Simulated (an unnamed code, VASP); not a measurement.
## Fe2Si in VASP and in the unnamed code

```
Fe Si
1.0
    -1.34748    1.34748    4.45257
     1.34748   -1.34748    4.45257
     1.34748    1.34748   -4.45257
Fe Si
2 1
Direct
  0.33963 0.33963 0.00000
  0.66037 0.66037 0.00000
  0.00000 0.00000 0.00000
```

Alike in both runs: task single point; functional r2SCAN; k mesh 22 × 22 × 22; occupations gaussian, width 0.1 eV; no spin polarisation.

|  | VASP | unnamed code |
| --- | --- | --- |
| version | VASP 6.6.1 | unnamed code |
| potentials or method | VASP PAW PBE potentials, release 64 (Fe, Si) | scalar-relativistic, plane waves, PAW |
| plane-wave cutoff (eV) | 520 | 500 |
| valence electrons in the cell | 20 | 36 |

```csv
,VASP,unnamed code,unnamed code less VASP
gap on the k mesh at the Fermi level (eV),none,none,-
pressure (GPa),-12.6,-13.2,-0.65
"traceless stress, the component that is largest in VASP (GPa)",-5.62,-5.52,+0.099
rms of the force components (eV/Å),0.350,0.359,+0.0091
```

VASP's potentials were made for PBE, not for r2SCAN. Atom by atom the forces differ by 0.009 eV/Å (rms over components). A gap of «none» marks a metal or a gap that the smearing closes. VASP's potentials hold 20 valence electrons a cell and the unnamed code's 36, so a difference there can come from the potentials and not from the codes.

Cost of the runs:

|  | VASP | unnamed code |
| --- | --- | --- |
| wall time | not given | 35 s |
| run on | 1 core | 1 thread |
| processor | Intel Xeon 6975P-C (Granite Rapids) | Intel Xeon 6975P-C (Granite Rapids) |
| launch command | `mpirun -np 1 vasp_std > vasp.out` | `dft run input.yaml --threads 1 --pin off --max-ram 2560MiB --backend cpu --events-out ev --progress --plain --runs-dir out` |

Each run was timed once on a shared host, so it is rough. A time includes anything else that the run computed. The unnamed code was a development build.
